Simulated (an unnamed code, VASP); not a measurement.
## Si3N4: VASP beside the unnamed code

INCAR

```
SYSTEM = Si3N4
  PREC = Accurate
  ENCUT = 600
  EDIFF = 1E-7
  ISMEAR = 0
  SIGMA = 0.02
  LREAL = .False.
  LASPH = .True.
  NELM = 80
  ALGO = Normal
  ISIF = 3
  LWAVE = .False.
  LCHARG = .False.
  IBRION = 2
  NSW = 100
  EDIFFG = -0.002
```

File KPOINTS:

```
Automatic mesh
0
Gamma
  6 6 6
  0 0 0
```

The input POSCAR:

```
Si3N4
1.0
    0.0000000000      3.8439113906      3.8439113906
    3.8439113906      0.0000000000      3.8439113906
    3.8439113906      3.8439113906      0.0000000000
Si N
6 8
Direct
    0.6250000000      0.6250000000      0.1250000000
    0.6250000000      0.1250000000      0.6250000000
    0.1250000000      0.6250000000      0.6250000000
    0.6250000000      0.6250000000      0.6250000000
    0.2500000000      0.2500000000      0.2500000000
    0.0000000000      0.0000000000      0.0000000000
    0.8675748384      0.8675748384      0.8675748384
    0.8527245152      0.3824251616      0.3824251616
    0.3824251616      0.3824251616      0.8527245152
    0.3824251616      0.8527245152      0.3824251616
    0.8675748384      0.8675748384      0.3972754848
    0.8675748384      0.3972754848      0.8675748384
    0.3824251616      0.3824251616      0.3824251616
    0.3972754848      0.8675748384      0.8675748384
```

Input for the unnamed code:

```yaml
crystal:
  lattice:
    - [0.0, 3.8439113906, 3.8439113906]
    - [3.8439113906, 0.0, 3.8439113906]
    - [3.8439113906, 3.8439113906, 0.0]
  atoms:
    - { symbol: Si, position: [0.625, 0.625, 0.125] }
    - { symbol: Si, position: [0.625, 0.125, 0.625] }
    - { symbol: Si, position: [0.125, 0.625, 0.625] }
    - { symbol: Si, position: [0.625, 0.625, 0.625] }
    - { symbol: Si, position: [0.25, 0.25, 0.25] }
    - { symbol: Si, position: [0.0, 0.0, 0.0] }
    - { symbol: "N", position: [0.8675748384, 0.8675748384, 0.8675748384] }
    - { symbol: "N", position: [0.8527245152, 0.3824251616, 0.3824251616] }
    - { symbol: "N", position: [0.3824251616, 0.3824251616, 0.8527245152] }
    - { symbol: "N", position: [0.3824251616, 0.8527245152, 0.3824251616] }
    - { symbol: "N", position: [0.8675748384, 0.8675748384, 0.3972754848] }
    - { symbol: "N", position: [0.8675748384, 0.3972754848, 0.8675748384] }
    - { symbol: "N", position: [0.3824251616, 0.3824251616, 0.3824251616] }
    - { symbol: "N", position: [0.3972754848, 0.8675748384, 0.8675748384] }
basis:
  ecutwfc: 600.0
kpoints:
  mp_grid: { grid: [6, 6, 6] }
hamiltonian:
  xc: lda
  pseudopotentials: { kind: paw, paw: { folder: soft_1 } }
scf:
  occupations: { method: gaussian, width: 0.02 }
output:
  forces: true
  stress: true
  eigenvalues: true
  write_density: true
  write_potential: true
  elf: true
  volumetric_format: npy
relax:
  adjacent_minimum: "off"
  f_tol: 0.002
  max_steps: 80
  cell: { stress_tol: 0.02 }
```

Alike in both runs: task relaxation of cell and atoms; functional LDA; k mesh 6 × 6 × 6; occupations gaussian, width 0.02 eV; no spin polarisation.

|  | VASP | unnamed code |
| --- | --- | --- |
| version | VASP 6.6.1 | unnamed code |
| potentials or method | VASP PAW LDA potentials, release 64 (Si, N), cutoff 600 eV | scalar-relativistic, plane waves, PAW |
| valence electrons in the cell | 64 | 64 |

```csv
,VASP,unnamed code,unnamed code less VASP
"gap on the k mesh at the Fermi level, each at its own relaxed structure (eV)",3.34,3.36,+0.018
relaxed volume (Å³/atom),8.14,8.12,-0.015
relaxed cell length with the largest relative difference (Å),5.442,5.438,-0.0034
```

LDA's correlation is that of Perdew and Zunger in VASP and of Perdew and Wang (1992) in the unnamed code.

Cost of the runs:

- unnamed code: 6 s of wall time on 8 threads of an Intel Xeon Platinum 8175M (Skylake/Cascade Lake), started by `dft run input.yaml --threads 8 --pin off --max-ram 22528MiB --backend cpu --events-out ev --progress --plain --runs-dir out`.

Each time is that of a single run on a host shared with other jobs, which can slow it. The unnamed code's time covers its whole relaxation, of 4 steps. The unnamed code was a development build. These times show the scale of the cost.
